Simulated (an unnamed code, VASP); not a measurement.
# Zn2P: VASP beside the unnamed code

File INCAR:

```
  PREC = Accurate
  ENCUT = 600
  EDIFF = 1E-6
  ISMEAR = 0
  SIGMA = 0.1
  LREAL = F
  LASPH = T
  NELM = 80
  ALGO = Normal
  ISIF = 3
  LWAVE = F
  LCHARG = F
  GGA = PE
  IBRION = 2
  NSW = 90
  EDIFFG = -0.04
```

KPOINTS

```
Automatic mesh
0
Gamma
  4 4 4
```

File POSCAR:

```
Zn2P
1.0
    3.8035415096      0.0000000000      0.0000000000
    0.0000000000      3.8035415096      0.0000000000
    0.0000000000      0.0000000000      5.8034497332
Zn P
4 2
Direct
    0.0000000000      0.0000000000      0.0000000000
    0.5000000000      0.5000000000      0.0000000000
    0.0000000000      0.5000000000      0.2700000000
    0.5000000000      0.0000000000      0.7300000000
    0.0000000000      0.5000000000      0.7000000000
    0.5000000000      0.0000000000      0.3000000000
```

Input for the unnamed code:

```yaml
crystal:
  lattice:
    - [3.8035415096, 0.0, 0.0]
    - [0.0, 3.8035415096, 0.0]
    - [0.0, 0.0, 5.8034497332]
  atoms:
    - { symbol: Zn, position: [0.0, 0.0, 0.0] }
    - { symbol: Zn, position: [0.5, 0.5, 0.0] }
    - { symbol: Zn, position: [0.0, 0.5, 0.27] }
    - { symbol: Zn, position: [0.5, 0.0, 0.73] }
    - { symbol: P, position: [0.0, 0.5, 0.7] }
    - { symbol: P, position: [0.5, 0.0, 0.3] }
basis:
  ecutwfc: 420
kpoints:
  mp_grid: { grid: [4, 4, 4] }
hamiltonian:
  xc: pbe
scf:
  occupations: { method: gaussian, width: 0.1 }
  lower_state_search: "off"
output:
  forces: true
  stress: true
  eigenvalues: true
relax:
  adjacent_minimum: "off"
  f_tol: 0.04
  max_steps: 70
  cell: { stress_tol: 0.4 }
```

Alike in both runs: task relaxation of cell and atoms; functional PBE; k mesh 4 × 4 × 4; occupations gaussian, width 0.1 eV; no spin polarisation.

|  | VASP | unnamed code |
| --- | --- | --- |
| version | VASP 6.6.1 | unnamed code |
| potentials or method | VASP PAW PBE potentials, release 64 (Zn, P), cutoff 600 eV | scalar-relativistic, plane waves, PAW |
| valence electrons in the cell | 58 | 58 |

VASP gave:

| Property | Result |
| --- | --- |
| gap on the k mesh at the Fermi level, each at its own relaxed structure (eV) | none |
| relaxed volume (Å³/atom) | 17.11 |
| relaxed cell length with the largest relative difference (Å) | 5.749 |

Estimate the unnamed code's values.

gap on the k mesh at the Fermi level, each at its own relaxed structure (eV): none; relaxed volume (Å³/atom): 17.04; relaxed cell length with the largest relative difference (Å): 5.730.

A gap of «none» marks a metal or a gap that the smearing closes.

The k mesh is coarse, so the values compare programs but aren't converged. Noted on VASP's run: the volume moved by over 15 %.

Time and hardware:

- unnamed code: 82 s of wall time on 1 thread of an Intel Xeon Platinum 8259CL (Skylake/Cascade Lake), started by `dft run input.yaml --threads 1 --pin off --max-ram 2560MiB --backend cpu --events-out ev --progress --plain --runs-dir out`.

Each time is that of a single run on a shared host, so it is rough. The unnamed code's time covers its whole relaxation, of 10 steps. The unnamed code was a development build.
